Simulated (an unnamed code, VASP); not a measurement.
TiAl: VASP beside the unnamed code

POSCAR

```
TiAl
1.0
    2.8098424331      0.0000000000      0.0000000000
    0.0000000000      2.8098424331      0.0000000000
    0.0000000000      0.0000000000      3.9437942780
Ti Al
1 1
Direct
    0.5000000000      0.5000000000      0.5000000000
    0.0000000000      0.0000000000      0.0000000000
```

INCAR.step1

```
ALGO = Normal
EDIFF = 1E-4
ENCUT = 520
GGA = PE
ISMEAR = 0
LASPH = True
LCHARG = False
LREAL = False
LWAVE = True
NBANDS = 14
NELM = 100
PREC = Accurate
SIGMA = 0.1
```

File INCAR.step2:

```
ALGO = Normal
EDIFF = 1E-6
ENCUT = 520
ISIF = 2
ISMEAR = 0
ISTART = 1
LASPH = True
LCHARG = False
LMIXTAU = True
LREAL = False
LWAVE = False
METAGGA = R2SCAN
NBANDS = 14
NELM = 100
PREC = Accurate
SIGMA = 0.1
```

KPOINTS

```
k-points
0
Gamma
  18 18 14
```

Input for the unnamed code:

```yaml
crystal:
  lattice:
    - [2.8098424331, 0.0, 0.0]
    - [0.0, 2.8098424331, 0.0]
    - [0.0, 0.0, 3.943794278]
  atoms:
    - { symbol: Ti, position: [0.5, 0.5, 0.5] }
    - { symbol: Al, position: [0.0, 0.0, 0.0] }
basis:
  ecutwfc: 500
kpoints:
  mp_grid: { grid: [18, 18, 14] }
hamiltonian:
  xc: r2scan
scf:
  occupations: { method: gaussian, width: 0.1 }
output:
  forces: true
  stress: true
  eigenvalues: true
  write_density: true
  write_potential: true
  elf: true
  volumetric_format: npy
```

Change from the starting cell: strain along c alone, the other axes held, atoms relaxed: -3.0 %.

Alike in both runs: task single point; functional r2SCAN; k mesh 18 × 18 × 14; occupations gaussian, width 0.1 eV; no spin polarisation.

|  | VASP | unnamed code |
| --- | --- | --- |
| version | VASP 6.6.1 | unnamed code |
| potentials or method | VASP PAW PBE potentials, release 64 (Ti_sv, Al) | scalar-relativistic, plane waves, PAW |
| plane-wave cutoff (eV) | 520 | 500 |
| valence electrons in the cell | 15 | 15 |

VASP gave:

- gap on the k mesh at the Fermi level (eV): none
- pressure (GPa): 4.1
- traceless stress, the component that is largest in VASP (GPa): 1.84

Q: Estimate the unnamed code's values.

A: gap on the k mesh at the Fermi level (eV): none; pressure (GPa): 3.9; traceless stress, the component that is largest in VASP (GPa): 1.83.

VASP's potentials were made for PBE, not for r2SCAN. A gap of «none» marks a metal or a gap that the smearing closes. The functional is the same, so the differences come from potentials, cutoffs and numerics.

Cost of the runs:

- unnamed code: 31 s of wall time on 1 thread of an Arm Neoverse V1, started by `dft run input.yaml --threads 1 --pin off --max-ram 2560MiB --backend cpu --events-out ev --progress --plain --runs-dir out`.

Each run was timed once on a host shared with other jobs, which can slow it. A time includes anything else that the run computed. The unnamed code was a development build. These times show the scale of the cost.
